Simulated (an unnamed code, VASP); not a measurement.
**MgCd5O6: VASP beside the unnamed code**

```
CELL_PARAMETERS angstrom
3.32879 0.00000 0.00000
0.00000 3.32879 0.00000
0.00000 0.00000 14.10653
ATOMIC_POSITIONS crystal
Mg 0.50000 0.50000 0.50000
Cd 0.00000 0.00000 0.66034
Cd 0.50000 0.50000 0.82769
Cd 0.00000 0.00000 0.00000
Cd 0.50000 0.50000 0.17231
Cd 0.00000 0.00000 0.33966
O 0.00000 0.00000 0.82924
O 0.50000 0.50000 0.00000
O 0.00000 0.00000 0.17076
O 0.50000 0.50000 0.34748
O 0.00000 0.00000 0.50000
O 0.50000 0.50000 0.65252
```

Alike in both runs: functional PBE; k mesh 12 × 12 × 4; occupations gaussian, width 0.1 eV; no spin polarisation.

The unnamed code relaxed the structure, and its values are those at the end. VASP's run is a single point on that final structure, the one shown.

```csv
,VASP,unnamed code
version,VASP 6.6.1,unnamed code
potentials or method,"VASP PAW PBE potentials, release 64 (Mg, Cd, O)","scalar-relativistic, plane waves, PAW"
plane-wave cutoff (eV),520,420
valence electrons in the cell,98,146
```

|  | VASP | unnamed code | unnamed code less VASP |
| --- | --- | --- | --- |
| gap on the k mesh at the Fermi level (eV) | none | none | - |
| pressure (GPa) | 1.1 | 0.0 | -1.06 |
| rms of the force components (eV/Å) | 0.011 | 0.001 | -0.0104 |

A gap of «none» marks a metal or a gap that the smearing closes. VASP's potentials hold 98 valence electrons a cell and the unnamed code's 146, so a difference there can come from the potentials and not from the codes.

Cost of the runs:

|  | VASP | unnamed code |
| --- | --- | --- |
| wall time | not given | 17 s |
| run on | 4 cores (one MPI rank each) | 4 threads |
| processor | Intel Xeon Platinum 8488C (Sapphire Rapids) | Intel Xeon 6975P-C (Granite Rapids) |
| launch command | `mpirun -np 4 vasp_std > vasp.out` | `dft run input.yaml --threads 4 --pin off --max-ram 8192MiB --backend cpu --events-out ev --progress --plain --runs-dir out` |

Each run was timed once on a host shared with other jobs, which can slow it. The unnamed code's time covers its whole relaxation, of 2 steps. The unnamed code was a development build. These times show the scale of the cost.
